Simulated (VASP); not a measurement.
# Al4Sn3 (P6/mmm) in VASP: single point with PBE

Aim: the single point of Al4Sn3 with PBE.

Program: VASP 6.6.1. These are calculated values, not measurements. Logs are shortened: lines on timing, memory, paths and dates and some standing lists are left out, and cuts for length are marked.

## 1. The cell of the first run

It takes space group P6/mmm (No. 191, hexagonal). The conventional cell has a = 5.413 Å, b = 5.413 Å, c = 8.096 Å, α = 90.00°, β = 90.00°, γ = 120.00°. Al (site symmetry 3m) has 4 Al at 2.58 to 3.12 Å and 1 Sn at 2.76 Å within 3.4 Å. Within 4.2 Å of Sn (site symmetry 6/mmm) lie 6 Sn at 3.12 Å and 12 Al at 4.17 Å. Sn (site symmetry -6m2) has 2 Al at 2.76 Å and 6 Sn at 3.12 Å within 3.6 Å.

The cell was generated, and may not be a known phase.

## 2. Single point, PBE

The input, INCAR:

```
SYSTEM = Al4Sn3
PREC     = Accurate       ! precision mode
ENCUT    = 500            ! plane-wave cutoff, eV
EDIFF    = 1E-6           ! SCF threshold, eV
ISMEAR   = 0              ! smearing method
SIGMA    = 0.2            ! smearing width, eV
LREAL    = .False.        ! projectors in reciprocal space
LASPH    = .True.         ! aspherical terms in the spheres
NELM     = 120            ! most SCF steps
ALGO     = Normal         ! electronic algorithm
ISIF     = 2              ! what is computed and relaxed
LWAVE    = .False.        ! write WAVECAR
LCHARG   = .False.        ! write CHGCAR
GGA      = PE             ! functional
NBANDS   = 36             ! bands
GGA_COMPAT= .False.
```

The input, KPOINTS:

```
regular mesh
0
Gamma
  4 4 2
  0 0 0
```

The input, POSCAR:

```
Al4Sn3
1.0
    5.4126090865      0.0000000000      0.0000000000
   -2.7063045433      4.6874569697      0.0000000000
    0.0000000000      0.0000000000      8.0962076322
Al Sn
4 3
Direct
    0.3333333333      0.6666666667      0.3409495940
    0.6666666667      0.3333333333      0.3409495940
    0.6666666667      0.3333333333      0.6590504060
    0.3333333333      0.6666666667      0.6590504060
    0.0000000000      0.0000000000      0.0000000000
    0.3333333333      0.6666666667      0.0000000000
    0.6666666667      0.3333333333      0.0000000000
```

Potentials or basis: VASP PAW PBE potentials, release 64 (Al, Sn_d).

Started as:

```bash
$ cat potpaw_PBE.64/Al/POTCAR potpaw_PBE.64/Sn_d/POTCAR > POTCAR
$ mpirun -np 1 vasp_std > vasp.out
```

OUTCAR:

```text
SYSTEM = Al4Sn3
   PREC = Accurate
   ENCUT = 500
   EDIFF = 1E-6
   ISMEAR = 0
   LREAL = .False.
   LASPH = .True.
   NELM = 120
   ISIF = 2
   GGA = PE

 ion  position               nearest neighbor table
   1  0.333  0.667  0.341-   4 2.58   6 2.76   2 3.12   2 3.12   2 3.12
   2  0.667  0.333  0.341-   3 2.58   7 2.76   1 3.12   1 3.12   1 3.12
   3  0.667  0.333  0.659-   2 2.58   7 2.76   4 3.12   4 3.12   4 3.12
   4  0.333  0.667  0.659-   1 2.58   6 2.76   3 3.12   3 3.12   3 3.12
   5  0.000  0.000  0.000-   6 3.12   7 3.12   7 3.12   6 3.12   7 3.12   6 3.12
   6  0.333  0.667  0.000-   1 2.76   4 2.76   7 3.12   5 3.12   7 3.12   5 3.12   5 3.12   7 3.12

   7  0.667  0.333  0.000-   2 2.76   3 2.76   6 3.12   5 3.12   6 3.12   5 3.12   5 3.12   6 3.12

  LATTYP: Found a hexagonal cell.
 ALAT       =     5.4126090865
 C/A-ratio  =     1.4958049811

  Lattice vectors:

 A1 = (   5.4126090865,   0.0000000000,   0.0000000000)
 A2 = (  -2.7063045433,   4.6874569697,   0.0000000000)
 A3 = (   0.0000000000,   0.0000000000,   8.0962076322)

Analysis of symmetry for initial positions (statically):
=====================================================================
 Subroutine PRICEL returns:
 Original cell was already a primitive cell.

 Routine SETGRP: Setting up the symmetry group for a
 hexagonal supercell.

 Subroutine GETGRP returns: Found 24 space group operations
 (whereof 24 operations were pure point group operations)
 out of a pool of 24 trial point group operations.

The static configuration has the point symmetry D_6h.

Analysis of symmetry for dynamics (positions and initial velocities):
=====================================================================
 Subroutine PRICEL returns:
 Original cell was already a primitive cell.

 Routine SETGRP: Setting up the symmetry group for a
 hexagonal supercell.

 Subroutine GETGRP returns: Found 24 space group operations
 (whereof 24 operations were pure point group operations)
 out of a pool of 24 trial point group operations.

The dynamic configuration has the point symmetry D_6h.

 Subroutine INISYM returns: Found 24 space group operations
 (whereof 24 operations are pure point group operations),
 and found     1 'primitive' translations

----------------------------------------------------------------------------------------

                                     Primitive cell

  volume of cell :     205.4119

  direct lattice vectors                    reciprocal lattice vectors
     5.412609086  0.000000000  0.000000000     0.184753782  0.106667646  0.000000000
    -2.706304543  4.687456970  0.000000000     0.000000000  0.213335292  0.000000000
     0.000000000  0.000000000  8.096207632     0.000000000  0.000000000  0.123514619

  length of vectors
     5.412609086  5.412609087  8.096207632     0.213335292  0.213335292  0.123514619

  position of ions in fractional coordinates (direct lattice)
     0.333333333  0.666666667  0.340949594
     0.666666667  0.333333333  0.340949594
     0.666666667  0.333333333  0.659050406
     0.333333333  0.666666667  0.659050406
     0.000000000  0.000000000  0.000000000
     0.333333333  0.666666667  0.000000000
     0.666666667  0.333333333  0.000000000

  ion indices of the primitive-cell ions
   primitive index   ion index
                 1           1
                 2           2
                 3           3
                 4           4
                 5           5
                 6           6
                 7           7

----------------------------------------------------------------------------------------

 KPOINTS: regular mesh

Automatic generation of k-mesh.
 Grid dimensions read from file:
 generate k-points for:    4    4    2

 Generating k-lattice:

  Cartesian coordinates                     Fractional coordinates (reciprocal lattice)
     0.046188446  0.026666911  0.000000000     0.250000000 -0.000000000  0.000000000
     0.000000000  0.053333823  0.000000000     0.000000000  0.250000000  0.000000000
     0.000000000  0.000000000  0.061757309     0.000000000  0.000000000  0.500000000

  Length of vectors
     0.053333823  0.053333823  0.061757309

  Shift w.r.t. Gamma in fractional coordinates (k-lattice)
     0.000000000  0.000000000  0.000000000

 Subroutine IBZKPT returns following result:
 ===========================================

 Found      8 irreducible k-points:

 Following reciprocal coordinates:
            Coordinates               Weight
  0.000000  0.000000  0.000000      1.000000
  0.250000  0.000000  0.000000      6.000000
  0.500000  0.000000  0.000000      3.000000
  0.250000  0.250000  0.000000      6.000000
  0.000000  0.000000  0.500000      1.000000
  0.250000  0.000000  0.500000      6.000000
  0.500000  0.000000  0.500000      3.000000
  0.250000  0.250000  0.500000      6.000000
   k-points           NKPTS =      8   k-points in BZ     NKDIM =      8   number of bands    NBANDS=     36
   number of dos      NEDOS =    301   number of ions     NIONS =      7
   total plane-waves  NPLWV =  96000
   dimension x,y,z NGX =    40 NGY =   40 NGZ =   60
   dimension x,y,z NGXF=    80 NGYF=   80 NGZF=  120
   ions per type =               4   3
   NGX,Y,Z   is equivalent  to a cutoff of  12.29, 12.29, 12.32 a.u.
   NGXF,Y,Z  is equivalent  to a cutoff of  24.57, 24.57, 24.64 a.u.
 SYSTEM =  Al4Sn3
   PREC   = accura    normal or accurate (medium, high low for compatibility)
   ISTART =      0    job   : 0-new  1-cont  2-samecut
   ICHARG =      2    charge: 1-file 2-atom 10-const
   ISPIN  =      1    spin polarized calculation?
   LNONCOLLINEAR =      F non collinear calculations
   LSORBIT =      F    spin-orbit coupling
   LASPH  =      T    aspherical Exc in radial PAW
   ENCUT  =  500.0 eV  36.75 Ry    6.06 a.u.   9.87  9.87 14.76*2*pi/ulx,y,z
   NELM   =    120;   NELMIN=  2; NELMDL= -5     # of ELM steps
   EDIFF  = 0.1E-05   stopping-criterion for ELM
   LREAL  =      F    real-space projection
   EDIFFG = 0.1E-04   stopping-criterion for IOM
   NSW    =      0    number of steps for IOM
   IBRION =     -1    ionic relax: 0-MD 1-quasi-New 2-CG
   NFREE  =      0    steps in history (QN), initial steepest desc. (CG)
   ISIF   =      2    stress and relaxation
   ISYM   =      2    0-nonsym 1-usesym 2-fastsym
   POTIM  = 0.5000    time-step for ionic-motion
   TEBEG  =    0.0;   TEEND  =   0.0 temperature during run
   PSTRESS=    0.0 pullay stress
   NELECT =      54.0000    total number of electrons
   NUPDOWN=      -1.0000    fix difference up-down
   EMIN   =  10.00;   EMAX   =-10.00  energy-range for DOS
   EFERMI =   0.00;   METHOD = LEGACY
   ISMEAR =     0;   SIGMA  =   0.20  broadening in eV -4-tet -1-fermi 0-gaus
   EFERMI_NEDOS =   21; number of points for ismear=-14 and -15
   IALGO  =     38    algorithm
   IMIX   =      4    mixing-type and parameters
     AMIX     =   0.40;   BMIX     =  1.00
     AMIX_MAG =   1.60;   BMIX_MAG =  1.00
  volume/ion in A,a.u.               =      29.34       198.03
  Fermi-wavevector in a.u.,A,eV,Ry     =   1.048731  1.981815 14.964195  1.099837
  Thomas-Fermi vector in A             =   2.183665
   LORBIT       =      0    0 simple, 1 ext, 2 COOP (PROOUT), +10 PAW based schemes
   GGA     = PE    functional components
   LHFCALC =     F    Hartree Fock is set to
   AEXX    =    0.0000 exact exchange contribution
   IVDW    =     0    specifies the selected vdW correction
   LEPSILON=     F    determine dielectric tensor
   LRPA    =     F    only Hartree local field effects (RPA)
 non-spin polarized calculation
 Gauss-broadening in eV      SIGMA  =   0.20
  energy-cutoff  :      500.00
  volume of cell :      205.41
 maximum number of plane-waves:      5226
 NGX is ok and might be reduce to    40

 number of electron      54.0000016 magnetization

 Free energy of the ion-electron system (eV)
  ---------------------------------------------------
  ext. energy  EPLUGINS =         0.00000000
  ---------------------------------------------------
  free energy    TOTEN  =       -22.88172744 eV

  energy without entropy =      -22.80043312  energy(sigma->0) =      -22.84108028

 E-fermi :   4.8391     XC(G=0):  -8.7298

 val. band max:        4.8099087005   @ k =   0.2500   0.0000   0.5000
 cond. band min:       5.0061294773   @ k =   0.2500   0.0000   0.0000
 fundamental gap:      0.1962207767
 Fermi energy:         4.8390653481

 k-point     1 :       0.0000    0.0000    0.0000
  band No.  band energies     occupation
      1     -16.9352      2.00000
      2     -16.9120      2.00000
      3     -16.9120      2.00000
      4     -16.8270      2.00000
      5     -16.8270      2.00000
      6     -16.7953      2.00000
[... 28 lines left out ...]
     35       6.9687      0.00000
     36       7.7804      0.00000

 k-point     2 :       0.2500    0.0000    0.0000
  band No.  band energies     occupation
      1     -16.9459      2.00000
      2     -16.9206      2.00000
      3     -16.9116      2.00000
      4     -16.8864      2.00000
      5     -16.8524      2.00000
      6     -16.8455      2.00000
[... 28 lines left out ...]
     35       8.1183      0.00000
     36       8.4157      0.00000

 k-point     3 :       0.5000    0.0000    0.0000
  band No.  band energies     occupation
      1     -17.0218      2.00000
      2     -16.9274      2.00000
      3     -16.9225      2.00000
      4     -16.8697      2.00000
      5     -16.8598      2.00000
      6     -16.8567      2.00000
[... 28 lines left out ...]
     35       8.0919      0.00000
     36       9.0927      0.00000
[... 118 lines left out ...]
 k-point     7 :       0.5000    0.0000    0.5000
  band No.  band energies     occupation
      1     -17.0218      2.00000
      2     -16.9274      2.00000
      3     -16.9225      2.00000
      4     -16.8697      2.00000
      5     -16.8598      2.00000
      6     -16.8567      2.00000
[... 28 lines left out ...]
     35       8.3495      0.00000
     36       8.4992      0.00000

 k-point     8 :       0.2500    0.2500    0.5000
  band No.  band energies     occupation
      1     -16.9901      2.00000
      2     -16.9845      2.00000
      3     -16.9680      2.00000
      4     -16.8401      2.00000
      5     -16.8329      2.00000
      6     -16.8196      2.00000
[... 28 lines left out ...]
     35       9.2242      0.00000
     36       9.2372      0.00000

------------------------ aborting loop because EDIFF is reached ----------------------------------------

  FORCE on cell =-STRESS in cart. coord.  units (eV):
  Direction    XX          YY          ZZ          XY          YZ          ZX
  --------------------------------------------------------------------------------------
  -------------------------------------------------------------------------------------
  Total        0.0724090      0.0724090      0.3103780     -0.0000000     -0.0000000      0.0000000
  in kB        0.5647774      0.5647774      2.4208944     -0.0000000     -0.0000000      0.0000000
  external PRESSURE =       1.1834831 kB  Pullay stress =       0.0000000 kB

 VOLUME and BASIS-vectors are now :
 -----------------------------------------------------------------------------
  energy-cutoff  :      500.00
  volume of cell :      205.41
      direct lattice vectors                 reciprocal lattice vectors
     5.412609086  0.000000000  0.000000000     0.184753782  0.106667646  0.000000000
    -2.706304543  4.687456970  0.000000000     0.000000000  0.213335292  0.000000000
     0.000000000  0.000000000  8.096207632     0.000000000  0.000000000  0.123514619

 POSITION                                       TOTAL-FORCE (eV/Angst)
 -----------------------------------------------------------------------------------
     -0.00000      3.12497      2.76040         0.000000      0.000000      0.019895
      2.70630      1.56249      2.76040        -0.000000     -0.000000      0.019895
      2.70630      1.56249      5.33581         0.000000     -0.000000     -0.019895
     -0.00000      3.12497      5.33581         0.000000      0.000000     -0.019895
      0.00000      0.00000      0.00000        -0.000000      0.000000     -0.000000
     -0.00000      3.12497      0.00000         0.000000     -0.000000     -0.000000
      2.70630      1.56249      0.00000        -0.000000      0.000000     -0.000000
 -----------------------------------------------------------------------------------
    total drift:                                0.000000     -0.000000      0.000000

  FREE ENERGIE OF THE ION-ELECTRON SYSTEM (eV)
  ---------------------------------------------------
  free  energy   TOTEN  =       -22.8817274389 eV

  energy  without entropy=      -22.8004331233  energy(sigma->0) =      -22.84108028
```

It took 80 s on 1 thread of Intel Xeon 8481C, shared host; peak memory 0.3 GiB.

What came out:

```yaml
Free_energy: -22.8817 eV
Pressure: 0.1 GPa
Largest_force: 0.020 eV/Å
Band_gap_on_the_k_mesh: zero (bands 27 and 28 overlap by 1.88 eV)
```

Forces on the atoms (eV/Å):
```
Al   0.000  0.000  0.020
Al   0.000  0.000  0.020
Al   0.000  0.000 -0.020
Al   0.000  0.000 -0.020
Sn   0.000  0.000  0.000
Sn   0.000  0.000  0.000
Sn   0.000  0.000  0.000
```

Stress tensor (GPa, compression positive):
```
0.06 0.00 0.00
0.00 0.06 0.00
0.00 0.00 0.24
```

Levels at points of the mesh, in eV from the Fermi level:
```tsv
k point	band 24	band 25	band 26	band 27	band 28	band 29	band 30	band 31
(0.00, 0.00, 0.00)	-2.15	-2.15	-1.94	-0.29	-0.29	-0.19	0.29	0.66
(0.50, 0.00, 0.00)	-1.14	-0.51	-0.15	-0.04	0.75	1.04	1.61	1.62
(0.00, 0.00, 0.50)	-2.49	-2.13	-2.13	-0.98	-0.98	-0.25	1.28	1.58
(0.50, 0.00, 0.50)	-1.93	-1.66	-1.63	-1.02	0.99	1.29	1.44	1.53
```

Caveat: the k points lie up to 0.39 Å⁻¹ apart, too coarse for converged energies and pressures of a metal; spin-orbit coupling is left out, which moves the levels of the heavy elements.

The gap in the log of VASP goes by the Fermi energy; the results here count the filled bands.